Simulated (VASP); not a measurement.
A run of VASP 6.6.1 is set up as follows.

Contents of INCAR:

```
  ALGO = Normal
  EDIFF = 1E-6
  ENCUT = 500
  GGA = PE
  GGA_COMPAT = F
  ISIF = 2
  ISMEAR = 0
  LASPH = T
  LCHARG = F
  LREAL = F
  LWAVE = F
  NBANDS = 33
  NELM = 120
  PREC = Accurate
  SIGMA = 0.2
```

KPOINTS

```
k-points
0
Gamma
  4 4 4
```

The input POSCAR:

```
Si2Ge3
1.0
    5.4891827733     -0.0000000031      0.0000000000
   -2.7445913840      4.7537717293      0.0000000000
    0.0000000000      0.0000000000      4.5926383759
Si Ge
2 3
Direct
    0.0000000000      0.0000000000      0.0000000000
    0.0000000000      0.0000000000      0.5000000000
    0.5000000000      0.0000000000      0.0000000000
    0.0000000000      0.5000000000      0.0000000000
    0.5000000000      0.5000000000      0.0000000000
```

Potentials or basis: VASP PAW PBE potentials, release 64 (Si, Ge_d).

Run with:

```bash
$ cat potpaw_PBE.64/Si/POTCAR potpaw_PBE.64/Ge_d/POTCAR > POTCAR
$ mpirun -np 1 vasp_std > vasp.out
```

(1) Estimate the pressure.

(2) Estimate the band gap on the k mesh.

Results:

(1) 0.2 GPa.

(2) zero (bands 25 and 26 overlap by 0.79 eV).

Caveat: semilocal functionals underestimate gaps, and a narrow one can read as zero.

Cost: the PBE single point behind this (5 atoms in its input) needed 34 s (wall time) on one MPI rank of Intel Xeon 8481C. The host was shared with other jobs, which can slow a run.
